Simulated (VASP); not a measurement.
# BN (I-4m2) in VASP: single point with HSE06

Aim: the single point of BN with HSE06.

All numbers are computed with VASP 6.6.1; they aren't measurements. Logs are shortened: lines on timing, memory, paths and dates and some standing lists are left out, and cuts for length are marked.

## (1) The cell of the first run

The structure is tetragonal, space group I-4m2 (No. 119). The conventional cell has a = 2.629 Å, b = 2.629 Å, c = 3.563 Å, α = 90.00°, β = 90.00°, γ = 90.00°. Within 2.1 Å of B (site symmetry -4m2) lie 4 N at 1.59 Å. Within 2.1 Å of N (site symmetry -4m2) lie 4 B at 1.59 Å.

## (2) Single point, HSE06 (epitaxial xy strain +3.0%)

Input file POSCAR:

```
BN
1.0
    0.0000000000      1.8589702290      1.7813838459
    1.8589702290      0.0000000000      1.7813838459
    1.8589702290      1.8589702290      0.0000000000
B N
1 1
Direct
    0.0000000000      0.0000000000      0.0000000000
    0.2500000000      0.2500000000      0.2500000000
```

Input file INCAR.step1:

```
PREC     = Accurate       # precision mode
ENCUT    = 520            # plane-wave cutoff, eV
EDIFF    = 1E-5           # SCF threshold, eV
ISMEAR   = 0              # smearing method
SIGMA    = 0.01           # smearing width, eV
LREAL    = False          # projectors in reciprocal space
LASPH    = True           # aspherical terms in the spheres
NELM     = 60             # most SCF steps
ALGO     = Normal         # electronic algorithm
ISIF     = 2              # what is computed and relaxed
LWAVE    = True           # write WAVECAR
GGA      = PE             # functional
NBANDS   = 11             # bands
```

Input file INCAR.step2:

```
PREC     = Accurate       # precision mode
ENCUT    = 520            # plane-wave cutoff, eV
EDIFF    = 1E-6           # SCF threshold, eV
ISMEAR   = 0              # smearing method
SIGMA    = 0.01           # smearing width, eV
LREAL    = False          # projectors in reciprocal space
LASPH    = True           # aspherical terms in the spheres
NELM     = 60             # most SCF steps
ALGO     = Normal         # electronic algorithm
ISIF     = 2              # what is computed and relaxed
LWAVE    = False          # write WAVECAR
LCHARG   = True           # write CHGCAR
GGA      = PE             # functional
LHFCALC  = True           # exact exchange
HFSCREEN = 0.2079         # screening, 1/A
PRECFOCK = Normal       
LELF     = True           # ELF
LVHAR    = True         
ISTART   = 1            
NBANDS   = 11             # bands
```

Input file KPOINTS:

```
Automatic mesh
0
Gamma
  8 8 8
```

Potentials or basis: VASP PAW PBE potentials, release 64 (B, N).

Run with:

```sh
cat potpaw_PBE.64/B/POTCAR potpaw_PBE.64/N/POTCAR > POTCAR
cp INCAR.step1 INCAR
mpirun -np 1 vasp_std > vasp.out
cp INCAR.step2 INCAR
mpirun -np 1 vasp_std > vasp.out
```

OUTCAR:

```text
PREC = Accurate
   ENCUT = 520
   EDIFF = 1E-6
   ISMEAR = 0
   LREAL = False
   LASPH = True
   NELM = 60
   ISIF = 2
   GGA = PE
   LHFCALC = True
   HFSCREEN = 0.2079
   PRECFOCK = Normal
   ISTART = 1

 ion  position               nearest neighbor table
   1  0.000  0.000  0.000-   2 1.59   2 1.59   2 1.59   2 1.59
   2  0.250  0.250  0.250-   1 1.59   1 1.59   1 1.59   1 1.59

  LATTYP: Found a body centered tetragonal cell.
 ALAT       =     2.6289809099
 C/A-ratio  =     1.3551896396

  Lattice vectors:

 A1 = (   0.0000000000,  -1.8589702290,  -1.7813838459)
 A2 = (   0.0000000000,   1.8589702290,  -1.7813838459)
 A3 = (   1.8589702290,   0.0000000000,   1.7813838459)

Analysis of symmetry for initial positions (statically):
=====================================================================
 Subroutine PRICEL returns:
 Original cell was already a primitive cell.

 Routine SETGRP: Setting up the symmetry group for a
 body centered tetragonal supercell.

 Subroutine GETGRP returns: Found  8 space group operations
 (whereof  8 operations were pure point group operations)
 out of a pool of 16 trial point group operations.

The static configuration has the point symmetry D_2d.

Analysis of symmetry for dynamics (positions and initial velocities):
=====================================================================
 Subroutine PRICEL returns:
 Original cell was already a primitive cell.

 Routine SETGRP: Setting up the symmetry group for a
 body centered tetragonal supercell.

 Subroutine GETGRP returns: Found  8 space group operations
 (whereof  8 operations were pure point group operations)
 out of a pool of 16 trial point group operations.

The dynamic configuration has the point symmetry D_2d.

 Subroutine INISYM returns: Found  8 space group operations
 (whereof  8 operations are pure point group operations),
 and found     1 'primitive' translations

----------------------------------------------------------------------------------------

                                     Primitive cell

  volume of cell :      12.3121

  direct lattice vectors                    reciprocal lattice vectors
     0.000000000  1.858970229  1.781383846    -0.268966115  0.268966115  0.280680664
     1.858970229  0.000000000  1.781383846     0.268966115 -0.268966115  0.280680664
     1.858970229  1.858970229  0.000000000     0.268966115  0.268966115 -0.280680664

  length of vectors
[... 93 lines left out ...]
   NELECT =       8.0000    total number of electrons
   NUPDOWN=      -1.0000    fix difference up-down
   EMIN   =  10.00;   EMAX   =-10.00  energy-range for DOS
   EFERMI =   0.00;   METHOD = LEGACY
   ISMEAR =     0;   SIGMA  =   0.01  broadening in eV -4-tet -1-fermi 0-gaus
   EFERMI_NEDOS =   21; number of points for ismear=-14 and -15
   IALGO  =     38    algorithm
   IMIX   =      1    mixing-type and parameters
     AMIX     =   0.40;   BMIX     =  1.00
     AMIX_MAG =   1.60;   BMIX_MAG =  1.00
  volume/ion in A,a.u.               =       6.16        41.54
  Fermi-wavevector in a.u.,A,eV,Ry     =   1.417949  2.679536 27.355604  2.010580
  Thomas-Fermi vector in A             =   2.539126
   LORBIT       =      0    0 simple, 1 ext, 2 COOP (PROOUT), +10 PAW based schemes
   GGA     = PE    functional components
   LHFCALC =     T    Hartree Fock is set to
   PRECFOCK=normal    Normal, Fast or Accurate (Low or Medium for compatibility)
   ENCUT4O =  -1.0   cutoff for four orbital integrals eV
   NKREDX  =     1    reduce k-point grid by
   NKREDY  =     1    reduce k-point grid by
   NKREDZ  =     1    reduce k-point grid by
   AEXX    =    0.2500 exact exchange contribution
   HFSCREEN=    0.2079 screening length (either q_TF or 0.3 A-1)
   HFSCREENC=   0.2079 screening length for correlation (either q_TF or 0.3 A-1)
   ENCUTFOCK=  -1.0 apply spherical cutoff to Coloumb kernel
   IVDW    =     0    specifies the selected vdW correction
   LEPSILON=     F    determine dielectric tensor
   LRPA    =     F    only Hartree local field effects (RPA)
 non-spin polarized calculation
 Gauss-broadening in eV      SIGMA  =   0.01
  energy-cutoff  :      520.00
  volume of cell :       12.31
 maximum number of plane-waves:       342
  NGX = 16; NGY = 16; NGZ = 16

 number of electron       8.0000001 magnetization

 Free energy of the ion-electron system (eV)
  ---------------------------------------------------
  ext. energy  EPLUGINS =         0.00000000
  ---------------------------------------------------
  free energy    TOTEN  =       -20.25737260 eV

  energy without entropy =      -20.25737260  energy(sigma->0) =      -20.25737260

 E-fermi :   6.4520     XC(G=0): -10.3333

 val. band max:        6.3143999930   @ k =   0.0000   0.0000   0.0000
 cond. band min:      11.3102463510   @ k =   0.5000   0.5000   0.0000
 fundamental gap:      4.9958463580
 Fermi energy:         6.4520321991

 k-point     1 :       0.0000    0.0000    0.0000
  band No.  band energies     occupation
      1     -15.5628      2.00000
      2       5.9256      2.00000
      3       5.9256      2.00000
      4       6.3144      2.00000
      5      16.2058      0.00000
      6      16.5085      0.00000
      7      16.5085      0.00000
      8      17.4634      0.00000
      9      31.9886      0.00000
     10      34.1964      0.00000
     11      35.1244      0.00000
[... 309 lines left out ...]
 k-point    24 :       0.3750    0.0000    0.1250
  band No.  band energies     occupation
      1     -12.6630      2.00000
      2      -1.9840      2.00000
      3       3.3659      2.00000
      4       3.7511      2.00000
      5      16.6444      0.00000
      6      18.5617      0.00000
      7      20.0324      0.00000
      8      21.7098      0.00000
      9      28.1140      0.00000
     10      32.9950      0.00000
     11      34.8789      0.00000

 [... further k-points ...]
[... 5 lines left out ...]
  --------------------------------------------------------------------------------------
  -------------------------------------------------------------------------------------
  Total       -2.2153831     -2.2153831     -0.2993080      0.0000000      0.0000000      0.0000000
  in kB     -288.2883236   -288.2883236    -38.9490161      0.0000000      0.0000000      0.0000000
  external PRESSURE =    -205.1752211 kB  Pullay stress =       0.0000000 kB

 VOLUME and BASIS-vectors are now :
 -----------------------------------------------------------------------------
  energy-cutoff  :      520.00
  volume of cell :       12.31
      direct lattice vectors                 reciprocal lattice vectors
     0.000000000  1.858970229  1.781383846    -0.268966115  0.268966115  0.280680664
     1.858970229  0.000000000  1.781383846     0.268966115 -0.268966115  0.280680664
     1.858970229  1.858970229  0.000000000     0.268966115  0.268966115 -0.280680664

 POSITION                                       TOTAL-FORCE (eV/Angst)
 -----------------------------------------------------------------------------------
      0.00000      0.00000      0.00000         0.000000      0.000000      0.000000
      0.92949      0.92949      0.89069        -0.000000     -0.000000     -0.000000
 -----------------------------------------------------------------------------------
    total drift:                                0.000001      0.000001     -0.000002

  FREE ENERGIE OF THE ION-ELECTRON SYSTEM (eV)
  ---------------------------------------------------
  free  energy   TOTEN  =       -20.2573725971 eV

  energy  without entropy=      -20.2573725971  energy(sigma->0) =      -20.25737260
```

Run time: 41 min. Hardware: 1 thread of Intel Xeon 8259CL, shared host; peak memory 0.24 GiB.

What came out:

```
Free energy            : -20.2574 eV
Pressure               : -20.5 GPa
Band gap on the k mesh : 5.00 eV (least direct gap 9.89 eV)
```

Caveat: the cell differs from its parent crystal (epitaxial xy strain +3.0%); the stress differs along the axes, from -29 to -4 GPa; the PAW data sets were made with another functional, which shifts forces and pressure a little. A k mesh can miss the band edges.
